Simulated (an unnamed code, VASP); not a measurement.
One calculation of ZrS2, two programs

```
Zr S
1.0
     3.54414    0.00000    0.00000
    -1.77207    3.14802    0.00000
     0.00000    0.00000    5.72275
Zr S
1 2
Direct
  0.00000 0.00000 0.00000
  0.33333 0.66667 0.25525
  0.66667 0.33333 0.74475
```

Change from the starting cell: strain -0.0250 x Voigt [1, 0, 0, 0, 0, 0], atoms carried along.

Alike in both runs: task single point; functional PBE; dispersion D3(BJ); k mesh 12 × 12 × 6; occupations gaussian, width 0.05 eV; no spin polarisation.

|  | VASP | unnamed code |
| --- | --- | --- |
| version | VASP 6.6.1 | unnamed code |
| potentials or method | VASP PAW PBE potentials, release 64 (Zr_sv, S) | scalar-relativistic, plane waves, PAW |
| plane-wave cutoff (eV) | 500 | 420 |
| valence electrons in the cell | 24 | 24 |

```csv
,VASP,unnamed code,unnamed code less VASP
gap on the k mesh at the Fermi level (eV),0.59,0.59,-0.004
least direct gap on the mesh (eV),1.40,1.39,-0.010
pressure (GPa),2.7,2.8,+0.03
"traceless stress, the component that is largest in VASP (GPa)",2.20,2.22,+0.015
rms of the force components (eV/Å),0.135,0.132,-0.0032
```

Atom by atom the forces differ by 0.003 eV/Å (rms over components).

Run times:

- unnamed code: 15 s of wall time on 1 thread of an AMD EPYC 7R43 (Zen 3), started by `dft run input.yaml --threads 1 --pin off --max-ram 2560MiB --backend cpu --events-out ev --progress --plain --runs-dir out`.

Each run was timed once on a host shared with other jobs, which can slow it. A run may also have computed things that aren't shown. The unnamed code was a development build.
